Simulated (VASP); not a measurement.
Ti2As2Se: single point with PBE

Crystal: Ti2As2Se.

```
Ti As Se
1.0
     6.87285    0.00000    0.00000
     0.00000    6.87285    0.00000
     0.00000    0.00000    3.34334
Ti As Se
4 4 2
Direct
  0.15658 0.65658 0.00000
  0.65658 0.84342 0.00000
  0.84342 0.34342 0.00000
  0.34342 0.15658 0.00000
  0.36241 0.86241 0.50000
  0.86241 0.63759 0.50000
  0.13759 0.36241 0.50000
  0.63759 0.13759 0.50000
  0.50000 0.50000 0.00000
  0.00000 0.00000 0.00000
```

```json
{
  "Program": "VASP 6.6.1",
  "Task": "single point",
  "Functional": "PBE",
  "Potentials or basis": "VASP PAW PBE potentials, release 64 (Ti_sv, As, Se)",
  "Cutoff": "520 eV",
  "k mesh": "6 × 6 × 10",
  "Occupations": "gaussian, width 0.1 eV",
  "Spin": "no spin polarisation",
  "Dipole correction": "no",
  "Further INCAR settings": "ALGO = Normal; EDIFF = 1e-06; NBANDS = 51"
}
```

The pressure is 12.7 GPa. The largest force is 0.020 eV/Å. The band gap on the k mesh is zero (bands 40 and 41 overlap by 0.45 eV).

Forces on the atoms (eV/Å):
```
Ti   0.003  0.003  0.000
Ti   0.003 -0.003  0.000
Ti  -0.003 -0.003  0.000
Ti  -0.003  0.003  0.000
As  -0.014 -0.014  0.000
As  -0.014  0.014  0.000
As   0.014 -0.014  0.000
As   0.014  0.014  0.000
Se   0.000  0.000  0.000
Se   0.000  0.000  0.000
```

Levels at points of the mesh, in eV from the Fermi level:
| k point | band 37 | band 38 | band 39 | band 40 | band 41 | band 42 | band 43 | band 44 |
| --- | --- | --- | --- | --- | --- | --- | --- | --- |
| (0.00, 0.00, 0.00) | -1.25 | -1.25 | -0.82 | -0.38 | 0.71 | 0.71 | 0.92 | 1.14 |
| (0.50, 0.00, 0.00) | -0.51 | -0.51 | 0.09 | 0.09 | 0.17 | 0.17 | 0.80 | 0.80 |
| (0.50, 0.50, 0.00) | -0.35 | -0.35 | 0.15 | 0.15 | 0.62 | 0.62 | 0.75 | 0.75 |
| (0.00, 0.00, 0.50) | -1.42 | -1.15 | -1.15 | -0.96 | -0.20 | 0.14 | 1.47 | 1.58 |
| (0.50, 0.00, 0.50) | -1.58 | -1.58 | -0.90 | -0.90 | 0.56 | 0.56 | 1.10 | 1.10 |
| (0.50, 0.50, 0.50) | -1.42 | -1.42 | -1.14 | -1.14 | 1.00 | 1.00 | 1.34 | 1.34 |

Wall time 12 min on 1 thread of AMD EPYC (Zen 3), on a shared host, peak memory 0.51 GiB.

Caveat: the cell stands under pressure.
